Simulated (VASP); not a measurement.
# GaCuSe2 (P1) in VASP: single point with r2SCAN

Aim: the single point of GaCuSe2 with r2SCAN.

Everything below comes from runs of VASP 6.6.1. Logs are shortened: lines on timing, memory, paths and dates and some standing lists are left out, and cuts for length are marked.

## (1) The cell of the first run

The typed cell holds 4 atoms: a = 6.442 Å, b = 6.442 Å, c = 6.442 Å, α = 33.54°, β = 33.54°, γ = 33.54°.

## (2) Single point, r2SCAN

Contents of POSCAR:

```
GaCuSe2
1.0
    1.8586133364      1.0730709102      6.0736082073
   -1.8586133364      1.0730709102      6.0736082073
    0.0000000000     -2.1461418201      6.0736082073
Cu Ga Se
1 1 2
Direct
    1.0077825192      0.0362286384     -0.0310683088
    0.5386309647      0.5007677908      0.4676273298
    0.2630819663      0.2006494002      0.2731574559
    0.7578415318      0.8224800435      0.6667048272
```

Contents of INCAR.step1:

```
SYSTEM = GaCuSe2
PREC = Accurate ; ENCUT = 520
ISMEAR = -1 ; SIGMA = 0.069
LREAL = .False. ; LASPH = .True.
NELM = 80 ; NBANDS = 26
GGA = PE ; ALGO = Normal
EDIFF = 1E-4 ; LWAVE = .True.
LCHARG = .False.
```

Contents of INCAR.step2:

```
SYSTEM = GaCuSe2
PREC = Accurate ; ENCUT = 520
EDIFF = 1E-6 ; ISMEAR = -1
SIGMA = 0.069 ; LREAL = .False.
LASPH = .True. ; NELM = 80
ALGO = Normal ; ISIF = 2
LWAVE = .False. ; LCHARG = .True.
METAGGA = R2SCAN ; LMIXTAU = .True.
LELF = .True. ; LVHAR = .True.
NBANDS = 26 ; ISTART = 1
```

Contents of KPOINTS:

```
Automatic mesh
0
Gamma
  4 4 4
  0 0 0
```

Potentials or basis: VASP PAW PBE potentials, release 64 (Cu, Ga_d, Se).

Run with:

```sh
$ cat potpaw_PBE.64/Cu/POTCAR potpaw_PBE.64/Ga_d/POTCAR potpaw_PBE.64/Se/POTCAR > POTCAR
$ cp INCAR.step1 INCAR
$ mpirun -np 1 vasp_std > vasp.out
$ cp INCAR.step2 INCAR
$ mpirun -np 1 vasp_std > vasp.out
```

OUTCAR:

```text
SYSTEM = GaCuSe2
   PREC = Accurate
   ENCUT = 520
   EDIFF = 1E-6
   ISMEAR = -1
   LREAL = .False.
   LASPH = .True.
   NELM = 80
   ISIF = 2
   METAGGA = R2SCAN
   ISTART = 1

 ion  position               nearest neighbor table
   1  0.008  0.036  0.969-   4 2.45   3 2.57   4 2.59   4 2.69   3 2.70
   2  0.539  0.501  0.468-   3 2.45   4 2.47   3 2.52   3 2.73   4 2.75   4 2.80
   3  0.263  0.201  0.273-   2 2.45   2 2.52   1 2.57   1 2.70   2 2.73
   4  0.758  0.822  0.667-   1 2.45   2 2.47   1 2.59   1 2.69   2 2.75   2 2.80

  LATTYP: Found a trigonal (rhomboedric) cell.
 ALAT       =     6.4416334395
 COS(alpha) =     0.8334992943

  Lattice vectors:

 A1 = (   1.8586133364,   1.0730709102,   6.0736082073)
 A2 = (  -1.8586133364,   1.0730709102,   6.0736082073)
 A3 = (   0.0000000000,  -2.1461418201,   6.0736082073)

Analysis of symmetry for initial positions (statically):
=====================================================================
 Subroutine PRICEL returns:
 Original cell was already a primitive cell.

 Routine SETGRP: Setting up the symmetry group for a
 trigonal (rhombohedral) supercell.

 Subroutine GETGRP returns: Found  1 space group operations
 (whereof  1 operations were pure point group operations)
 out of a pool of 12 trial point group operations.

The static configuration has the point symmetry C_1 .

Analysis of symmetry for dynamics (positions and initial velocities):
=====================================================================
 Subroutine PRICEL returns:
 Original cell was already a primitive cell.

 Routine SETGRP: Setting up the symmetry group for a
 trigonal (rhombohedral) supercell.

 Subroutine GETGRP returns: Found  1 space group operations
 (whereof  1 operations were pure point group operations)
 out of a pool of 12 trial point group operations.

The dynamic configuration has the point symmetry C_1 .

 Subroutine INISYM returns: Found  1 space group operations
 (whereof  1 operations are pure point group operations),
 and found     1 'primitive' translations

----------------------------------------------------------------------------------------

                                     Primitive cell

  volume of cell :      72.6801

  direct lattice vectors                    reciprocal lattice vectors
     1.858613336  1.073070910  6.073608207     0.269017762  0.155317477  0.054882258
    -1.858613336  1.073070910  6.073608207    -0.269017762  0.155317477  0.054882258
     0.000000000 -2.146141820  6.073608207     0.000000000 -0.310634954  0.054882258

  length of vectors
     6.441633439  6.441633439  6.441633439     0.315445934  0.315445934  0.315445934

  position of ions in fractional coordinates (direct lattice)
     0.007782519  0.036228638  0.968931691
     0.538630965  0.500767791  0.467627330
     0.263081966  0.200649400  0.273157456
     0.757841532  0.822480044  0.666704827

  ion indices of the primitive-cell ions
   primitive index   ion index
                 1           1
                 2           2
                 3           3
                 4           4

----------------------------------------------------------------------------------------

 KPOINTS: Automatic mesh

Automatic generation of k-mesh.
 Grid dimensions read from file:
 generate k-points for:    4    4    4

 Generating k-lattice:

  Cartesian coordinates                     Fractional coordinates (reciprocal lattice)
     0.067254440  0.038829369  0.013720565     0.250000000 -0.000000000  0.000000000
    -0.067254440  0.038829369  0.013720565    -0.000000000  0.250000000  0.000000000
     0.000000000 -0.077658739  0.013720565     0.000000000  0.000000000  0.250000000

  Length of vectors
     0.078861483  0.078861483  0.078861483

  Shift w.r.t. Gamma in fractional coordinates (k-lattice)
     0.000000000  0.000000000  0.000000000

 Subroutine IBZKPT returns following result:
 ===========================================

 Found     36 irreducible k-points:

 Following reciprocal coordinates:
            Coordinates               Weight
  0.000000  0.000000  0.000000      1.000000
  0.250000  0.000000  0.000000      2.000000
  0.000000  0.250000  0.000000      2.000000
  0.000000  0.000000  0.250000      2.000000
  0.500000  0.000000  0.000000      1.000000
  0.000000  0.500000  0.000000      1.000000
[... 16 lines left out ...]
  0.250000  0.250000  0.250000      2.000000
  0.500000  0.250000  0.250000      2.000000
 [... further k-points ...]
   k-points           NKPTS =     36   k-points in BZ     NKDIM =     36   number of bands    NBANDS=     26
   number of dos      NEDOS =    301   number of ions     NIONS =      4
   total plane-waves  NPLWV = 110592
   dimension x,y,z NGX =    48 NGY =   48 NGZ =   48
   dimension x,y,z NGXF=    96 NGYF=   96 NGZF=   96
   ions per type =               1   1   2
   NGX,Y,Z   is equivalent  to a cutoff of  12.39, 12.39, 12.39 a.u.
   NGXF,Y,Z  is equivalent  to a cutoff of  24.78, 24.78, 24.78 a.u.
 SYSTEM =  GaCuSe2
   PREC   = accura    normal or accurate (medium, high low for compatibility)
   ISTART =      1    job   : 0-new  1-cont  2-samecut
   ICHARG =      0    charge: 1-file 2-atom 10-const
   ISPIN  =      1    spin polarized calculation?
   LNONCOLLINEAR =      F non collinear calculations
   LSORBIT =      F    spin-orbit coupling
   LASPH  =      T    aspherical Exc in radial PAW
   ENCUT  =  520.0 eV  38.22 Ry    6.18 a.u.  11.98 11.98 11.98*2*pi/ulx,y,z
   NELM   =     80;   NELMIN=  2; NELMDL=  0     # of ELM steps
   EDIFF  = 0.1E-05   stopping-criterion for ELM
   LREAL  =      F    real-space projection
   EDIFFG = 0.1E-04   stopping-criterion for IOM
   NSW    =      0    number of steps for IOM
   IBRION =     -1    ionic relax: 0-MD 1-quasi-New 2-CG
   NFREE  =      0    steps in history (QN), initial steepest desc. (CG)
   ISIF   =      2    stress and relaxation
   ISYM   =      2    0-nonsym 1-usesym 2-fastsym
   POTIM  = 0.5000    time-step for ionic-motion
   TEBEG  =    0.0;   TEEND  =   0.0 temperature during run
   PSTRESS=    0.0 pullay stress
   NELECT =      36.0000    total number of electrons
   NUPDOWN=      -1.0000    fix difference up-down
   EMIN   =  10.00;   EMAX   =-10.00  energy-range for DOS
   EFERMI =   0.00;   METHOD = LEGACY
   ISMEAR =    -1;   SIGMA  =   0.07  broadening in eV -4-tet -1-fermi 0-gaus
   EFERMI_NEDOS =   21; number of points for ismear=-14 and -15
   IALGO  =     38    algorithm
   IMIX   =      4    mixing-type and parameters
     AMIX     =   0.40;   BMIX     =  1.00
     AMIX_MAG =   1.60;   BMIX_MAG =  1.00
  volume/ion in A,a.u.               =      18.17       122.62
  Fermi-wavevector in a.u.,A,eV,Ry     =   1.295300  2.447763 22.827897  1.677803
  Thomas-Fermi vector in A             =   2.426829
   LORBIT       =      0    0 simple, 1 ext, 2 COOP (PROOUT), +10 PAW based schemes
   METAGGA = R2SCAN    functional components
   LHFCALC =     F    Hartree Fock is set to
   AEXX    =    0.0000 exact exchange contribution
   IVDW    =     0    specifies the selected vdW correction
   LEPSILON=     F    determine dielectric tensor
   LRPA    =     F    only Hartree local field effects (RPA)
 non-spin polarized calculation
  energy-cutoff  :      520.00
  volume of cell :       72.68
 maximum number of plane-waves:      1975
   NGX = 23   NGY = 23   NGZ = 23

 number of electron      35.9999999 magnetization

 Free energy of the ion-electron system (eV)
  ---------------------------------------------------
  ext. energy  EPLUGINS =         0.00000000
  ---------------------------------------------------
  free energy    TOTEN  =       -51.97413940 eV

  energy without entropy =      -51.95245205  energy(sigma->0) =      -51.96329573

 E-fermi :   5.5501     XC(G=0): -11.4160

 val. band max:        5.5289364556   @ k =   0.0000   0.5000   0.5000
 cond. band min:       5.5723913133   @ k =   0.2500   0.2500   0.2500
 fundamental gap:      0.0434548577
 Fermi energy:         5.5500753985

 k-point     1 :       0.0000    0.0000    0.0000
  band No.  band energies     occupation
      1     -10.4762      2.00000
      2     -10.3145      2.00000
      3     -10.2702      2.00000
      4     -10.2421      2.00000
      5     -10.2191      2.00000
      6      -9.9580      2.00000
[... 18 lines left out ...]
     25      13.9779      0.00000
     26      14.3272      0.00000

 k-point     2 :       0.2500    0.0000    0.0000
  band No.  band energies     occupation
      1     -10.4844      2.00000
      2     -10.3387      2.00000
      3     -10.2532      2.00000
      4     -10.2506      2.00000
      5     -10.2059      2.00000
      6      -9.3939      2.00000
[... 18 lines left out ...]
     25      13.7400      0.00000
     26      14.7248      0.00000

 k-point     3 :       0.0000    0.2500    0.0000
  band No.  band energies     occupation
      1     -10.4809      2.00000
      2     -10.3150      2.00000
      3     -10.2709      2.00000
      4     -10.2322      2.00000
      5     -10.2059      2.00000
      6      -9.4779      2.00000
[... 18 lines left out ...]
     25      14.0717      0.00000
     26      14.6105      0.00000

 k-point     4 :       0.0000    0.0000    0.2500
  band No.  band energies     occupation
      1     -10.5203      2.00000
      2     -10.3102      2.00000
      3     -10.2545      2.00000
      4     -10.2311      2.00000
      5     -10.2260      2.00000
      6      -9.3612      2.00000
[... 18 lines left out ...]
     25      13.7533      0.00000
     26      14.4908      0.00000

 k-point     5 :       0.5000    0.0000    0.0000
  band No.  band energies     occupation
      1     -10.5808      2.00000
      2     -10.3147      2.00000
      3     -10.2593      2.00000
      4     -10.2386      2.00000
      5     -10.1846      2.00000
      6      -8.3116      2.00000
[... 18 lines left out ...]
     25      14.4507      0.00000
     26      14.8127      0.00000

 k-point     6 :       0.0000    0.5000    0.0000
  band No.  band energies     occupation
      1     -10.5840      2.00000
      2     -10.3045      2.00000
      3     -10.2790      2.00000
      4     -10.2167      2.00000
      5     -10.1844      2.00000
      6      -8.5322      2.00000
[... 427 lines left out ...]
 k-point    21 :       0.5000    0.0000    0.5000
  band No.  band energies     occupation
      1     -10.5914      2.00000
      2     -10.3044      2.00000
      3     -10.2791      2.00000
      4     -10.2166      2.00000
      5     -10.1844      2.00000
      6      -8.4513      2.00000
[... 18 lines left out ...]
     25      16.6870      0.00000
     26      17.2938      0.00000

 k-point    22 :       0.0000    0.5000    0.5000
  band No.  band energies     occupation
      1     -10.5734      2.00000
      2     -10.3144      2.00000
      3     -10.2595      2.00000
      4     -10.2382      2.00000
      5     -10.1845      2.00000
      6      -8.4298      2.00000
[... 18 lines left out ...]
     25      17.0384      0.00000
     26      17.5360      0.00000

 k-point    23 :       0.2500    0.2500    0.2500
  band No.  band energies     occupation
      1     -10.4393      2.00000
      2     -10.3148      2.00000
      3     -10.2703      2.00000
      4     -10.2422      2.00000
      5     -10.2190      2.00000
      6      -9.8441      2.00000
[... 18 lines left out ...]
     25      13.4974      0.00000
     26      13.9586      0.00000

 k-point    24 :       0.5000    0.2500    0.2500
  band No.  band energies     occupation
      1     -10.4906      2.00000
      2     -10.3351      2.00000
      3     -10.2533      2.00000
      4     -10.2505      2.00000
      5     -10.2060      2.00000
      6      -9.1735      2.00000
[... 18 lines left out ...]
     25      13.5191      0.00000
     26      14.8722      0.00000

 [... further k-points ...]
[... 5 lines left out ...]
  --------------------------------------------------------------------------------------
  -------------------------------------------------------------------------------------
  Total        1.5081959      0.8727676      1.6225375     -0.2957794      1.1372136     -0.4138658
  in kB       33.2470284     19.2394955     35.7676025     -6.5202322     25.0690078     -9.1233564
  external PRESSURE =      29.4180421 kB  Pullay stress =       0.0000000 kB

 VOLUME and BASIS-vectors are now :
 -----------------------------------------------------------------------------
  energy-cutoff  :      520.00
  volume of cell :       72.68
      direct lattice vectors                 reciprocal lattice vectors
     1.858613336  1.073070910  6.073608207     0.269017762  0.155317477  0.054882258
    -1.858613336  1.073070910  6.073608207    -0.269017762  0.155317477  0.054882258
     0.000000000 -2.146141820  6.073608207     0.000000000 -0.310634954  0.054882258

 POSITION                                       TOTAL-FORCE (eV/Angst)
 -----------------------------------------------------------------------------------
     -0.05287     -2.03224      6.15222         0.078755      0.144121     -0.118882
      0.07037      0.11175      9.15309        -0.135426     -0.160133     -0.323753
      0.11604     -0.08862      4.47557        -0.124287      0.355135      0.802378
     -0.12014      0.26495     13.64756         0.180959     -0.339123     -0.359743
 -----------------------------------------------------------------------------------
    total drift:                                0.000295      0.000077     -0.016049

  FREE ENERGIE OF THE ION-ELECTRON SYSTEM (eV)
  ---------------------------------------------------
  free  energy   TOTEN  =       -51.9741394031 eV

  energy  without entropy=      -51.9524520512  energy(sigma->0) =      -51.96329573
```

It took 5.3 min on 1 thread of Intel Xeon 6975P-C (Granite Rapids), shared host; peak memory 0.38 GiB.

What came out:

* Free energy: -51.9741 eV
* Pressure: 2.9 GPa
* Largest force: 0.886 eV/Å
* Band gap on the k mesh: zero (bands 18 and 19 overlap by 0.44 eV)

Forces in eV/Å, atoms in the order of the input:
```
Cu   0.079  0.144 -0.119
Ga  -0.135 -0.160 -0.324
Se  -0.124  0.355  0.802
Se   0.181 -0.339 -0.360
```

Stress tensor (GPa, compression positive):
```
 3.32 -0.65 -0.91
-0.65  1.92  2.51
-0.91  2.51  3.58
```

Caveat: the k points lie up to 0.50 Å⁻¹ apart; the atoms stand as in a frame of molecular dynamics; semilocal functionals underestimate gaps, and a narrow one can read as zero; the PAW data sets were made with another functional, which shifts forces and pressure a little. With open d or f shells a metallic result of r2SCAN can be an artefact of self-interaction; +U or a hybrid may open a gap.

The gap in the log of VASP goes by the Fermi energy; the results here count the filled bands.